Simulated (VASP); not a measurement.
**Ga: single point with PBE**

The system is Ga.

```
Ga
1.0
     0.00000    2.15894    2.15894
     2.15894    0.00000    2.15894
     2.15894    2.15894    0.00000
Ga
1
Direct
  0.00000 0.00000 0.00000
```

This cell differs from its parent crystal: volume scaled by 1.06.

- Program: VASP 6.6.1
- Task: single point
- Functional: PBE
- Potentials or basis: VASP PAW PBE potentials, release 64 (Ga_d)
- Cutoff: 520 eV
- k mesh: 17 × 17 × 17
- Occupations: fermi-dirac, width 0.05 eV
- Spin: no spin polarisation
- Dipole correction: no
- Further INCAR settings: ALGO = Normal; EDIFF = 1e-07; NBANDS = 12

The pressure is -2.4 GPa.

Levels at points of the mesh, in eV from the Fermi level:
```tsv
k point	band 4	band 5	band 6	band 7	band 8	band 9
(0.00, 0.00, 0.00)	-14.72	-14.72	-10.54	11.54	11.54	11.54
```

It took 23 s on 1 thread of Intel(R) Xeon(R) Platinum 8488C (Sapphire Rapids), on a shared host, peak memory 0.16 GiB.
